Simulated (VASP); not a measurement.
# SnO2 (P6_3mc) in VASP: single point with r2SCAN+rVV10

Aim: the single point of SnO2 with r2SCAN+rVV10.

Everything below comes from runs of VASP 6.6.1. Logs are shortened: lines on timing, memory, paths and dates and some standing lists are left out, and cuts for length are marked.

## Step 1: The cell of the first run

Symmetry: P6_3mc, No. 186, hexagonal system. Conventional cell: a = 3.199 Å, b = 3.199 Å, c = 8.635 Å, α = 90.00°, β = 90.00°, γ = 120.00°. Within 2.8 Å of Sn (site symmetry 3m) lie 6 O at 2.09 Å. Within 2.8 Å of O (site symmetry 3m) lie 3 Sn at 2.09 Å and 3 O at 2.69 Å. O (site symmetry 3m) has 3 Sn at 2.09 Å and 3 O at 2.69 Å within 2.8 Å.

## Step 2: Single point, r2SCAN+rVV10

The input, POSCAR:

```
SnO2
1.0
    3.1985708947     -0.0000000032      0.0000000000
   -1.5992854446      2.7700436522      0.0000000000
    0.0000000000      0.0000000000      8.6350077795
Sn O
2 4
Direct
    0.3333333333      0.6666666667      0.6245108985
    0.6666666667      0.3333333333      0.1245108985
    0.6666666667      0.3333333333      0.7387296501
    0.3333333333      0.6666666667      0.2387296501
    0.0000000000      0.0000000000      0.0117614515
    0.0000000000      0.0000000000      0.5117614515
```

The input, INCAR.step1:

```
ALGO     = Normal         # electronic algorithm
EDIFF    = 1E-4           # SCF threshold, eV
ENCUT    = 520            # plane-wave cutoff, eV
GGA      = PE             # functional
ISMEAR   = -1             # smearing method
LASPH    = T              # aspherical terms in the spheres
LCHARG   = F              # write CHGCAR
LREAL    = F              # projectors in reciprocal space
LWAVE    = T              # write WAVECAR
NBANDS   = 35             # bands
NELM     = 100            # most SCF steps
PREC     = Accurate       # precision mode
SIGMA    = 0.03           # smearing width, eV
```

The input, INCAR.step2:

```
ALGO     = Normal         # electronic algorithm
BPARAM   = 11.95        
CPARAM   = 0.0093       
EDIFF    = 1E-7           # SCF threshold, eV
ENCUT    = 520            # plane-wave cutoff, eV
ISIF     = 2              # what is computed and relaxed
ISMEAR   = -1             # smearing method
ISTART   = 1            
IVDW_NL  = 2            
LASPH    = T              # aspherical terms in the spheres
LCHARG   = F              # write CHGCAR
LMIXTAU  = T            
LREAL    = F              # projectors in reciprocal space
LUSE_VDW = T            
LWAVE    = F              # write WAVECAR
METAGGA  = R2SCAN         # meta-GGA
NBANDS   = 35             # bands
NELM     = 100            # most SCF steps
PREC     = Accurate       # precision mode
SIGMA    = 0.03           # smearing width, eV
```

The input, KPOINTS:

```
k-points
0
Gamma
  12 12 4
```

Potentials or basis: VASP PAW PBE potentials, release 64 (Sn_d, O).

On the command line:

```
cat potpaw_PBE.64/Sn_d/POTCAR potpaw_PBE.64/O/POTCAR > POTCAR
cp INCAR.step1 INCAR
mpirun -np 1 vasp_std > vasp.out
cp INCAR.step2 INCAR
mpirun -np 1 vasp_std > vasp.out
```

OUTCAR:

```text
BPARAM = 11.95
   EDIFF = 1E-7
   ENCUT = 520
   ISIF = 2
   ISMEAR = -1
   ISTART = 1
   IVDW_NL = 2
   LASPH = T
   LREAL = F
   METAGGA = R2SCAN
   NELM = 100
   PREC = Accurate

 ion  position               nearest neighbor table
   1  0.333  0.667  0.625-   6 2.09   6 2.09   6 2.09   3 2.09   3 2.09   3 2.09
   2  0.667  0.333  0.125-   5 2.09   5 2.09   5 2.09   4 2.09   4 2.09   4 2.09
   3  0.667  0.333  0.739-   1 2.09   1 2.09   1 2.09
   4  0.333  0.667  0.239-   2 2.09   2 2.09   2 2.09
   5  0.000  0.000  0.012-   2 2.09   2 2.09   2 2.09
   6  0.000  0.000  0.512-   1 2.09   1 2.09   1 2.09

  LATTYP: Found a hexagonal cell.
 ALAT       =     3.1985708947
 C/A-ratio  =     2.6996455804

  Lattice vectors:

 A1 = (   3.1985708947,  -0.0000000032,   0.0000000000)
 A2 = (  -1.5992854446,   2.7700436522,   0.0000000000)
 A3 = (   0.0000000000,   0.0000000000,   8.6350077795)

Analysis of symmetry for initial positions (statically):
=====================================================================
 Subroutine PRICEL returns:
 Original cell was already a primitive cell.

 Routine SETGRP: Setting up the symmetry group for a
 hexagonal supercell.

 Subroutine GETGRP returns: Found 12 space group operations
 (whereof  6 operations were pure point group operations)
 out of a pool of 24 trial point group operations.

The static configuration has the point symmetry C_3v.
 The point group associated with its full space group is C_6v.

Analysis of symmetry for dynamics (positions and initial velocities):
=====================================================================
 Subroutine PRICEL returns:
 Original cell was already a primitive cell.

 Routine SETGRP: Setting up the symmetry group for a
 hexagonal supercell.

 Subroutine GETGRP returns: Found 12 space group operations
 (whereof  6 operations were pure point group operations)
 out of a pool of 24 trial point group operations.

The dynamic configuration has the point symmetry C_3v.
 The point group associated with its full space group is C_6v.

 Subroutine INISYM returns: Found 12 space group operations
 (whereof  6 operations are pure point group operations),
 and found     1 'primitive' translations

----------------------------------------------------------------------------------------

                                     Primitive cell

  volume of cell :      76.5077

  direct lattice vectors                    reciprocal lattice vectors
     3.198570895 -0.000000003  0.000000000     0.312639624  0.180502570  0.000000000
    -1.599285445  2.770043652  0.000000000     0.000000000  0.361005141  0.000000000
     0.000000000  0.000000000  8.635007780     0.000000000  0.000000000  0.115807655

  length of vectors
     3.198570895  3.198570895  8.635007780     0.361005141  0.361005141  0.115807655

  position of ions in fractional coordinates (direct lattice)
     0.333333333  0.666666667  0.624510898
     0.666666667  0.333333333  0.124510898
     0.666666667  0.333333333  0.738729650
     0.333333333  0.666666667  0.238729650
     0.000000000  0.000000000  0.011761451
     0.000000000  0.000000000  0.511761451

  ion indices of the primitive-cell ions
   primitive index   ion index
                 1           1
                 2           2
                 3           3
                 4           4
                 5           5
                 6           6

----------------------------------------------------------------------------------------

 KPOINTS: k-points

Automatic generation of k-mesh.
 Grid dimensions read from file:
 generate k-points for:   12   12    4

 Generating k-lattice:

  Cartesian coordinates                     Fractional coordinates (reciprocal lattice)
     0.026053302  0.015041881  0.000000000     0.083333333  0.000000000  0.000000000
     0.000000000  0.030083762  0.000000000     0.000000000  0.083333333  0.000000000
     0.000000000  0.000000000  0.028951914     0.000000000  0.000000000  0.250000000

  Length of vectors
     0.030083762  0.030083762  0.028951914

  Shift w.r.t. Gamma in fractional coordinates (k-lattice)
     0.000000000  0.000000000  0.000000000

 Subroutine IBZKPT returns following result:
 ===========================================

 Found     57 irreducible k-points:

 Following reciprocal coordinates:
            Coordinates               Weight
  0.000000  0.000000  0.000000      1.000000
  0.083333  0.000000  0.000000      6.000000
  0.166667  0.000000  0.000000      6.000000
  0.250000  0.000000  0.000000      6.000000
  0.333333  0.000000  0.000000      6.000000
  0.416667  0.000000  0.000000      6.000000
[... 16 lines left out ...]
  0.250000  0.000000  0.250000     12.000000
  0.333333  0.000000  0.250000     12.000000
 [... further k-points ...]
   k-points           NKPTS =     57   k-points in BZ     NKDIM =     57   number of bands    NBANDS=     35
   number of dos      NEDOS =    301   number of ions     NIONS =      6
   total plane-waves  NPLWV =  36864
   dimension x,y,z NGX =    24 NGY =   24 NGZ =   64
   dimension x,y,z NGXF=    48 NGYF=   48 NGZF=  128
   ions per type =               2   4
   NGX,Y,Z   is equivalent  to a cutoff of  12.47, 12.47, 12.32 a.u.
   NGXF,Y,Z  is equivalent  to a cutoff of  24.95, 24.95, 24.64 a.u.
 SYSTEM =  unknown system
   PREC   = accura    normal or accurate (medium, high low for compatibility)
   ISTART =      1    job   : 0-new  1-cont  2-samecut
   ICHARG =      0    charge: 1-file 2-atom 10-const
   ISPIN  =      1    spin polarized calculation?
   LNONCOLLINEAR =      F non collinear calculations
   LSORBIT =      F    spin-orbit coupling
   LASPH  =      T    aspherical Exc in radial PAW
   ENCUT  =  520.0 eV  38.22 Ry    6.18 a.u.   5.95  5.95 16.06*2*pi/ulx,y,z
   NELM   =    100;   NELMIN=  2; NELMDL=  0     # of ELM steps
   EDIFF  = 0.1E-06   stopping-criterion for ELM
   LREAL  =      F    real-space projection
   EDIFFG = 0.1E-05   stopping-criterion for IOM
   NSW    =      0    number of steps for IOM
   IBRION =     -1    ionic relax: 0-MD 1-quasi-New 2-CG
   NFREE  =      0    steps in history (QN), initial steepest desc. (CG)
   ISIF   =      2    stress and relaxation
   ISYM   =      2    0-nonsym 1-usesym 2-fastsym
   POTIM  = 0.5000    time-step for ionic-motion
   TEBEG  =    0.0;   TEEND  =   0.0 temperature during run
   PSTRESS=    0.0 pullay stress
   NELECT =      52.0000    total number of electrons
   NUPDOWN=      -1.0000    fix difference up-down
   EMIN   =  10.00;   EMAX   =-10.00  energy-range for DOS
   EFERMI =   0.00;   METHOD = LEGACY
   ISMEAR =    -1;   SIGMA  =   0.03  broadening in eV -4-tet -1-fermi 0-gaus
   EFERMI_NEDOS =   21; number of points for ismear=-14 and -15
   IALGO  =     38    algorithm
   IMIX   =      4    mixing-type and parameters
     AMIX     =   0.40;   BMIX     =  1.00
     AMIX_MAG =   1.60;   BMIX_MAG =  1.00
  volume/ion in A,a.u.               =      12.75        86.05
  Fermi-wavevector in a.u.,A,eV,Ry     =   1.439376  2.720026 28.188583  2.071802
  Thomas-Fermi vector in A             =   2.558238
   LORBIT       =      0    0 simple, 1 ext, 2 COOP (PROOUT), +10 PAW based schemes
   METAGGA = R2SCAN    functional components
   LHFCALC =     F    Hartree Fock is set to
   AEXX    =    0.0000 exact exchange contribution
   IVDW_NL    =     2    kernel type
   BPARAM     =11.9500
   IVDW    =     0    specifies the selected vdW correction
   LEPSILON=     F    determine dielectric tensor
   LRPA    =     F    only Hartree local field effects (RPA)
 non-spin polarized calculation
  energy-cutoff  :      520.00
  volume of cell :       76.51
 maximum number of plane-waves:      2085
 NGX is ok and might be reduce to    24

 number of electron      52.0000002 magnetization

 Free energy of the ion-electron system (eV)
  ---------------------------------------------------
  ext. energy  EPLUGINS =         0.00000000
  ---------------------------------------------------
  free energy    TOTEN  =       -81.88234777 eV

  energy without entropy =      -81.88234777  energy(sigma->0) =      -81.88234777

 E-fermi :   5.2451     XC(G=0): -11.6420

 val. band max:        4.5520728696   @ k =   0.0833   0.0000   0.0000
 cond. band min:       6.9263889810   @ k =   0.0000   0.0000   0.0000
 fundamental gap:      2.3743161114
 Fermi energy:         5.2450724264

 k-point     1 :       0.0000    0.0000    0.0000
  band No.  band energies     occupation
      1     -16.2546      2.00000
      2     -16.2360      2.00000
      3     -15.8574      2.00000
      4     -15.8574      2.00000
      5     -15.8566      2.00000
      6     -15.8566      2.00000
[... 27 lines left out ...]
     34      16.8750      0.00000
     35      18.4494      0.00000

 k-point     2 :       0.0833    0.0000    0.0000
  band No.  band energies     occupation
      1     -16.2101      2.00000
      2     -16.1945      2.00000
      3     -15.9485      2.00000
      4     -15.9430      2.00000
      5     -15.8419      2.00000
      6     -15.8410      2.00000
[... 27 lines left out ...]
     34      17.0577      0.00000
     35      18.6443      0.00000

 k-point     3 :       0.1667    0.0000    0.0000
  band No.  band energies     occupation
      1     -16.2415      2.00000
      2     -16.2254      2.00000
      3     -16.0281      2.00000
      4     -16.0198      2.00000
      5     -15.8036      2.00000
      6     -15.8024      2.00000
[... 27 lines left out ...]
     34      17.5327      0.00000
     35      18.3367      0.00000
[... 723 lines left out ...]
 k-point    23 :       0.2500    0.0000    0.2500
  band No.  band energies     occupation
      1     -16.5041      2.00000
      2     -16.4893      2.00000
      3     -15.8817      2.00000
      4     -15.8789      2.00000
      5     -15.7652      2.00000
      6     -15.7640      2.00000
[... 27 lines left out ...]
     34      17.9199      0.00000
     35      18.0698      0.00000

 k-point    24 :       0.3333    0.0000    0.2500
  band No.  band energies     occupation
      1     -16.7412      2.00000
      2     -16.7274      2.00000
      3     -15.7758      2.00000
      4     -15.7737      2.00000
      5     -15.7469      2.00000
      6     -15.7452      2.00000
[... 27 lines left out ...]
     34      17.8538      0.00000
     35      18.4219      0.00000

 [... further k-points ...]

------------------------ aborting loop because EDIFF is reached ----------------------------------------

  FORCE on cell =-STRESS in cart. coord.  units (eV):
  Direction    XX          YY          ZZ          XY          YZ          ZX
  --------------------------------------------------------------------------------------
  -------------------------------------------------------------------------------------
  Total        0.8048723      0.8048723      0.2589016     -0.0000000      0.0000000     -0.0000000
  in kB       16.8551341     16.8551341      5.4217556     -0.0000000      0.0000000     -0.0000000
  external PRESSURE =      13.0440080 kB  Pullay stress =       0.0000000 kB

 VOLUME and BASIS-vectors are now :
 -----------------------------------------------------------------------------
  energy-cutoff  :      520.00
  volume of cell :       76.51
      direct lattice vectors                 reciprocal lattice vectors
     3.198570895 -0.000000003  0.000000000     0.312639624  0.180502570  0.000000000
    -1.599285445  2.770043652  0.000000000     0.000000000  0.361005141  0.000000000
     0.000000000  0.000000000  8.635007780     0.000000000  0.000000000  0.115807655

 POSITION                                       TOTAL-FORCE (eV/Angst)
 -----------------------------------------------------------------------------------
      0.00000      1.84670      5.39266        -0.000000      0.000000     -0.002539
      1.59929      0.92335      1.07515         0.000000     -0.000000     -0.002539
      1.59929      0.92335      6.37894         0.000000      0.000000      0.092115
      0.00000      1.84670      2.06143         0.000000     -0.000000      0.092115
      0.00000      0.00000      0.10156         0.000000     -0.000000     -0.089576
      0.00000      0.00000      4.41906        -0.000000      0.000000     -0.089576
 -----------------------------------------------------------------------------------
    total drift:                                0.000000     -0.000000      0.000415

  FREE ENERGIE OF THE ION-ELECTRON SYSTEM (eV)
  ---------------------------------------------------
  free  energy   TOTEN  =       -81.8823477744 eV

  energy  without entropy=      -81.8823477744  energy(sigma->0) =      -81.88234777
```

It took 9.2 min on 1 thread of Intel Xeon Platinum 8259CL at 2.50GHz (Skylake/Cascade Lake), shared host; peak memory 0.41 GiB.

Results:

```yaml
Free_energy: -81.8823 eV
Pressure: 1.3 GPa
Largest_force: 0.092 eV/Å
Band_gap_on_the_k_mesh: 2.37 eV (least direct gap 2.39 eV)
```

Forces on the atoms (eV/Å):
```
Sn   0.000  0.000 -0.003
Sn   0.000  0.000 -0.003
O    0.000  0.000  0.092
O    0.000  0.000  0.092
O    0.000  0.000 -0.090
O    0.000  0.000 -0.090
```

Stress tensor (GPa, compression positive):
```
1.69 0.00 0.00
0.00 1.69 0.00
0.00 0.00 0.54
```

Levels at points of the mesh, in eV from the valence-band top:
```tsv
k point	band 23	band 24	band 25	band 26	band 27	band 28	band 29	band 30
(0.00, 0.00, 0.00)	-1.16	-1.02	-1.02	-0.02	2.37	4.23	6.41	6.46
(0.50, 0.00, 0.00)	-0.85	-0.61	-0.49	-0.13	6.10	6.13	7.96	8.27
(0.00, 0.00, 0.50)	-1.08	-1.08	-0.99	-0.99	3.38	3.38	6.49	6.49
(0.50, 0.00, 0.50)	-0.66	-0.66	-0.49	-0.49	6.15	6.15	8.10	8.10
```

Caveat: the PAW data sets were made with another functional, which shifts forces and pressure a little; spin-orbit coupling is left out, which moves the levels of the heavy elements. A k mesh can miss the band edges.
